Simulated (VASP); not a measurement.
# TaTe in VASP: further runs

TaTe is run at these levels: PBE; tasks: single point.

Everything below comes from runs of VASP 6.6.1. Logs are shortened: lines on timing, memory, paths and dates and some standing lists are left out, and cuts for length are marked.

## (1) The cell of the first run

It takes space group F-43m (No. 216, cubic). Conventional cell: a = 6.320 Å, b = 6.320 Å, c = 6.320 Å, α = 90.00°, β = 90.00°, γ = 90.00°. Ta (site symmetry -43m) has 4 Te at 2.74 Å within 3.6 Å. Te (site symmetry -43m) has 4 Ta at 2.74 Å within 3.6 Å.

## (2) Single point, PBE, collinear spin

INCAR

```
SYSTEM = TaTe
  PREC = Accurate
  ENCUT = 520
  EDIFF = 1E-6
  ISMEAR = 0
  SIGMA = 0.05
  LREAL = .False.
  LASPH = .True.
  NELM = 150
  ALGO = Normal
  ISIF = 2
  LWAVE = .False.
  LCHARG = .True.
  ISPIN = 2
  MAGMOM = 2 -2 0 0
  LORBIT = 11
  LMAXMIX = 4
  GGA = PE
  LELF = .True.
  LVHAR = .True.
  NBANDS = 29
```

KPOINTS

```
Automatic mesh
0
Gamma
  10 10 5
  0 0 0
```

POSCAR

```
TaTe
1.0
    0.0000000000      3.1599278669      3.1599278669
    6.3198557338      3.1599278669      3.1599278669
    6.3198557338      6.3198557338      0.0000000000
Ta Te
2 2
Direct
    0.0000000000      0.0000000000      0.0000000000
    0.0000000000      0.0000000000      0.5000000000
    0.2500000000      0.2500000000      0.0000000000
    0.2500000000      0.2500000000      0.5000000000
```

Potentials or basis: VASP PAW PBE potentials, release 64 (Ta_pv, Te).

Launch:

```bash
> cat potpaw_PBE.64/Ta_pv/POTCAR potpaw_PBE.64/Te/POTCAR > POTCAR
> mpirun -np 1 vasp_std > vasp.out
```

OUTCAR:

```text
SYSTEM = TaTe
   PREC = Accurate
   ENCUT = 520
   EDIFF = 1E-6
   ISMEAR = 0
   LREAL = .False.
   LASPH = .True.
   NELM = 150
   ISIF = 2
   ISPIN = 2
   LORBIT = 11
   GGA = PE

 ion  position               nearest neighbor table
   1  0.000  0.000  0.000-   3 2.74   4 2.74   3 2.74   4 2.74
   2  0.000  0.000  0.500-   4 2.74   3 2.74   4 2.74   3 2.74
   3  0.250  0.250  0.000-   1 2.74   1 2.74   2 2.74   2 2.74
   4  0.250  0.250  0.500-   2 2.74   1 2.74   2 2.74   1 2.74

  LATTYP: Found a simple tetragonal cell.
 ALAT       =     4.4688128455
 C/A-ratio  =     1.4142135624

  Lattice vectors:

 A1 = (   0.0000000000,  -3.1599278669,   3.1599278669)
 A2 = (   0.0000000000,  -3.1599278669,  -3.1599278669)
 A3 = (   6.3198557338,   0.0000000000,   0.0000000000)

Analysis of symmetry for initial positions (statically):
=====================================================================
 Subroutine PRICEL returns following result:

  LATTYP: Found a face centered cubic cell.
 ALAT       =     6.3198557338

  Lattice vectors:

 A1 = (  -3.1599278669,   3.1599278669,   0.0000000000)
 A2 = (  -3.1599278669,   0.0000000000,   3.1599278669)
 A3 = (   0.0000000000,   3.1599278669,   3.1599278669)

   2 primitive cells build up your supercell.

 Routine SETGRP: Setting up the symmetry group for a
 simple tetragonal supercell.

 Subroutine GETGRP returns: Found  8 space group operations
 (whereof  8 operations were pure point group operations)
 out of a pool of 16 trial point group operations.

The static configuration has the point symmetry D_2d.

Analysis of symmetry for dynamics (positions and initial velocities):
=====================================================================
 Subroutine PRICEL returns following result:

  LATTYP: Found a face centered cubic cell.
 ALAT       =     6.3198557338

  Lattice vectors:

 A1 = (  -3.1599278669,   3.1599278669,   0.0000000000)
 A2 = (  -3.1599278669,   0.0000000000,   3.1599278669)
 A3 = (   0.0000000000,   3.1599278669,   3.1599278669)

   2 primitive cells build up your supercell.

 Routine SETGRP: Setting up the symmetry group for a
 simple tetragonal supercell.

 Subroutine GETGRP returns: Found  8 space group operations
 (whereof  8 operations were pure point group operations)
 out of a pool of 16 trial point group operations.

The dynamic configuration has the point symmetry D_2d.

Analysis of structural, dynamic, and magnetic symmetry:
=====================================================================
 Subroutine PRICEL returns following result:

  LATTYP: Found a face centered cubic cell.
 ALAT       =     6.3198557338

  Lattice vectors:

 A1 = (  -3.1599278669,   3.1599278669,   0.0000000000)
 A2 = (  -3.1599278669,   0.0000000000,   3.1599278669)
 A3 = (   0.0000000000,   3.1599278669,   3.1599278669)

   2 primitive cells build up your supercell.

 Routine SETGRP: Setting up the symmetry group for a
 simple tetragonal supercell.

 Subroutine GETGRP returns: Found  8 space group operations
 (whereof  8 operations were pure point group operations)
 out of a pool of 16 trial point group operations.

The overall configuration has the point symmetry D_2d.

 Subroutine INISYM returns: Found  8 space group operations
 (whereof  8 operations are pure point group operations),
 and found     2 'primitive' translations

----------------------------------------------------------------------------------------

                                     Primitive cell

  volume of cell :      63.1047

  direct lattice vectors                    reciprocal lattice vectors
    -3.159927867  3.159927867  0.000000000    -0.158231460  0.158231460 -0.158231460
    -3.159927867  0.000000000  3.159927867    -0.158231460 -0.158231460  0.158231460
     0.000000000  3.159927867  3.159927867     0.158231460  0.158231460  0.158231460

  length of vectors
     4.468812845  4.468812845  4.468812845     0.274064928  0.274064928  0.274064928

  position of ions in fractional coordinates (direct lattice)
     0.000000000  0.000000000  0.000000000
     0.750000000  0.750000000  0.750000000

  ion indices of the primitive-cell ions
   primitive index   ion index
                 1           1
                 2           3

----------------------------------------------------------------------------------------

 KPOINTS: Automatic mesh

Automatic generation of k-mesh.
 Grid dimensions read from file:
 generate k-points for:   10   10    5

 Generating k-lattice:

  Cartesian coordinates                     Fractional coordinates (reciprocal lattice)
    -0.015823146  0.015823146  0.015823146     0.100000000  0.000000000  0.000000000
     0.015823146 -0.015823146  0.015823146     0.000000000  0.100000000  0.000000000
     0.000000000  0.031646292 -0.031646292     0.000000000  0.000000000  0.200000000

  Length of vectors
     0.027406493  0.027406493  0.044754615

  Shift w.r.t. Gamma in fractional coordinates (k-lattice)
     0.000000000  0.000000000  0.000000000

 Subroutine IBZKPT returns following result:
 ===========================================

 Found     63 irreducible k-points:

 Following reciprocal coordinates:
            Coordinates               Weight
  0.000000  0.000000  0.000000      1.000000
  0.100000  0.000000  0.000000      8.000000
  0.200000  0.000000  0.000000      8.000000
  0.300000  0.000000  0.000000      8.000000
  0.400000  0.000000  0.000000      8.000000
  0.500000  0.000000  0.000000      2.000000
[... 16 lines left out ...]
  0.300000  0.300000  0.000000      4.000000
  0.400000  0.300000  0.000000     16.000000
 [... further k-points ...]
   k-points           NKPTS =     63   k-points in BZ     NKDIM =     63   number of bands    NBANDS=     29
   number of dos      NEDOS =    301   number of ions     NIONS =      4
   total plane-waves  NPLWV = 151200
   dimension x,y,z NGX =    36 NGY =   60 NGZ =   70
   dimension x,y,z NGXF=    72 NGYF=  120 NGZF=  140
   ions per type =               2   2
   NGX,Y,Z   is equivalent  to a cutoff of  13.39, 12.89, 13.02 a.u.
   NGXF,Y,Z  is equivalent  to a cutoff of  26.78, 25.77, 26.04 a.u.
 SYSTEM =  TaTe
   PREC   = accura    normal or accurate (medium, high low for compatibility)
   ISTART =      0    job   : 0-new  1-cont  2-samecut
   ICHARG =      2    charge: 1-file 2-atom 10-const
   ISPIN  =      2    spin polarized calculation?
   LNONCOLLINEAR =      F non collinear calculations
   LSORBIT =      F    spin-orbit coupling
   LASPH  =      T    aspherical Exc in radial PAW
   ENCUT  =  520.0 eV  38.22 Ry    6.18 a.u.   8.31 14.39 16.62*2*pi/ulx,y,z
   NELM   =    150;   NELMIN=  2; NELMDL= -5     # of ELM steps
   EDIFF  = 0.1E-05   stopping-criterion for ELM
   LREAL  =      F    real-space projection
   EDIFFG = 0.1E-04   stopping-criterion for IOM
   NSW    =      0    number of steps for IOM
   IBRION =     -1    ionic relax: 0-MD 1-quasi-New 2-CG
   NFREE  =      0    steps in history (QN), initial steepest desc. (CG)
   ISIF   =      2    stress and relaxation
   ISYM   =      2    0-nonsym 1-usesym 2-fastsym
   POTIM  = 0.5000    time-step for ionic-motion
   TEBEG  =    0.0;   TEEND  =   0.0 temperature during run
   PSTRESS=    0.0 pullay stress
   NELECT =      34.0000    total number of electrons
   NUPDOWN=      -1.0000    fix difference up-down
   EMIN   =  10.00;   EMAX   =-10.00  energy-range for DOS
   EFERMI =   0.00;   METHOD = LEGACY
   ISMEAR =     0;   SIGMA  =   0.05  broadening in eV -4-tet -1-fermi 0-gaus
   EFERMI_NEDOS =   21; number of points for ismear=-14 and -15
   IALGO  =     38    algorithm
   IMIX   =      4    mixing-type and parameters
     AMIX     =   0.40;   BMIX     =  1.00
     AMIX_MAG =   1.60;   BMIX_MAG =  1.00
  volume/ion in A,a.u.               =      31.55       212.93
  Fermi-wavevector in a.u.,A,eV,Ry     =   1.057314  1.998034 15.210127  1.117913
  Thomas-Fermi vector in A             =   2.192582
   LORBIT       =     11    0 simple, 1 ext, 2 COOP (PROOUT), +10 PAW based schemes
   GGA     = PE    functional components
   LHFCALC =     F    Hartree Fock is set to
   AEXX    =    0.0000 exact exchange contribution
   IVDW    =     0    specifies the selected vdW correction
   LEPSILON=     F    determine dielectric tensor
   LRPA    =     F    only Hartree local field effects (RPA)
 spin polarized calculation
 Gauss-broadening in eV      SIGMA  =   0.05
  energy-cutoff  :      520.00
  volume of cell :      126.21
 maximum number of plane-waves:      3448
 NGX is ok and might be reduce to    36
   NGX = 17   NGY = 29   NGZ = 33

 number of electron      34.0000000 magnetization      -0.0000000

 number of electron      34.0000000 magnetization       0.0000000

 Free energy of the ion-electron system (eV)
  ---------------------------------------------------
  ext. energy  EPLUGINS =         0.00000000
  ---------------------------------------------------
  free energy    TOTEN  =       -25.96381311 eV

  energy without entropy =      -25.95647746  energy(sigma->0) =      -25.96014528

 E-fermi :   4.6818     XC(G=0):  -9.3386

 val. band max:        4.6817073436   @ k =  -0.3000   0.1000   0.0000
 cond. band min:       4.6847938045   @ k =  -0.2000   0.2000   0.2000
 fundamental gap:      0.0030864609
 Fermi energy:         4.6817877537

 spin component 1

 k-point     1 :       0.0000    0.0000    0.0000
  band No.  band energies     occupation
      1     -30.5206      1.00000
      2     -30.4784      1.00000
      3     -30.4784      1.00000
      4     -29.8470      1.00000
      5     -29.7985      1.00000
      6     -29.7985      1.00000
[... 21 lines left out ...]
     28      10.2232      0.00000
     29      10.3097      0.00000

 k-point     2 :       0.1000    0.0000    0.0000
  band No.  band energies     occupation
      1     -30.5204      1.00000
      2     -30.4794      1.00000
      3     -30.4784      1.00000
      4     -29.8469      1.00000
      5     -29.7995      1.00000
      6     -29.7985      1.00000
[... 696 lines left out ...]
 k-point    24 :       0.4000    0.3000    0.0000
  band No.  band energies     occupation
      1     -30.5182      1.00000
      2     -30.4875      1.00000
      3     -30.4847      1.00000
      4     -29.8447      1.00000
      5     -29.8078      1.00000
      6     -29.8050      1.00000
[... 21 lines left out ...]
     28      10.5572      0.00000
     29      11.9902      0.00000

 [... further k-points ...]

 spin component 2

 k-point     1 :       0.0000    0.0000    0.0000
  band No.  band energies     occupation
      1     -30.5206      1.00000
      2     -30.4784      1.00000
      3     -30.4784      1.00000
      4     -29.8470      1.00000
      5     -29.7985      1.00000
      6     -29.7985      1.00000
[... 21 lines left out ...]
     28      10.2232      0.00000
     29      10.3097      0.00000

 k-point     2 :       0.1000    0.0000    0.0000
  band No.  band energies     occupation
      1     -30.5204      1.00000
      2     -30.4794      1.00000
      3     -30.4784      1.00000
      4     -29.8469      1.00000
      5     -29.7995      1.00000
      6     -29.7985      1.00000
[... 696 lines left out ...]
 k-point    24 :       0.4000    0.3000    0.0000
  band No.  band energies     occupation
      1     -30.5182      1.00000
      2     -30.4875      1.00000
      3     -30.4847      1.00000
      4     -29.8447      1.00000
      5     -29.8078      1.00000
      6     -29.8050      1.00000
[... 21 lines left out ...]
     28      10.5572      0.00000
     29      11.9902      0.00000

 [... further k-points ...]

------------------------ aborting loop because EDIFF is reached ----------------------------------------

  FORCE on cell =-STRESS in cart. coord.  units (eV):
  Direction    XX          YY          ZZ          XY          YZ          ZX
  --------------------------------------------------------------------------------------
  -------------------------------------------------------------------------------------
  Total       -0.4728600     -0.1986451     -0.1986451     -0.0000000      0.0000000      0.0000000
  in kB       -6.0027695     -2.5217198     -2.5217198     -0.0000000      0.0000000      0.0000000
  external PRESSURE =      -3.6820697 kB  Pullay stress =       0.0000000 kB

 VOLUME and BASIS-vectors are now :
 -----------------------------------------------------------------------------
  energy-cutoff  :      520.00
  volume of cell :      126.21
      direct lattice vectors                 reciprocal lattice vectors
     0.000000000  3.159927867  3.159927867    -0.158231460  0.158231460  0.158231460
     6.319855734  3.159927867  3.159927867     0.158231460 -0.158231460  0.158231460
     6.319855734  6.319855734  0.000000000     0.000000000  0.158231460 -0.158231460

 POSITION                                       TOTAL-FORCE (eV/Angst)
 -----------------------------------------------------------------------------------
      0.00000      0.00000      0.00000         0.000000     -0.000000      0.000000
      3.15993      3.15993      0.00000         0.000000      0.000000      0.000000
      1.57996      1.57996      1.57996        -0.000000     -0.000000     -0.000000
      4.73989      4.73989      1.57996        -0.000000      0.000000     -0.000000
 -----------------------------------------------------------------------------------
    total drift:                                0.000001      0.000002      0.000004

  FREE ENERGIE OF THE ION-ELECTRON SYSTEM (eV)
  ---------------------------------------------------
  free  energy   TOTEN  =       -25.9638131080 eV

  energy  without entropy=      -25.9564774591  energy(sigma->0) =      -25.96014528

 total charge

# of ion       s       p       d       tot
------------------------------------------
    1        0.281   6.062   2.424   8.768
    2        0.281   6.062   2.424   8.768
    3        1.324   2.093   0.099   3.516
    4        1.324   2.093   0.099   3.516
--------------------------------------------------
tot          3.210  16.310   5.047  24.566

 magnetization (x)

# of ion       s       p       d       tot
------------------------------------------
    1        0.019   0.010   1.040   1.068
    2       -0.019  -0.010  -1.040  -1.068
    3        0.000   0.000   0.000   0.000
    4        0.000   0.000   0.000   0.000
--------------------------------------------------
tot          0.000   0.000   0.000   0.000
```

Wall time 25 min (1 thread of Intel Xeon 8259CL, shared host); peak memory 0.69 GiB.

What came out:

| Property | Result |
| --- | --- |
| Free energy | -25.9638 eV |
| Pressure | -0.4 GPa |
| Band gap on the k mesh | zero (filled and empty bands overlap) |
| Net moment | 0.00 μB per cell |
| Site moments | Ta +1.07, -1.07; Te +0.00 μB |
| Valence electrons inside the program's atomic spheres | Ta 8.77; Te 3.52 |

Stress tensor (GPa, compression positive):
```
-0.60  0.00  0.00
 0.00 -0.25  0.00
 0.00  0.00 -0.25
```

Caveat: spin-orbit coupling is left out, which moves the levels of the heavy elements.

(Continued in part 2 of 2.)

The gap in the log of VASP goes by the Fermi energy; the results here count the filled bands.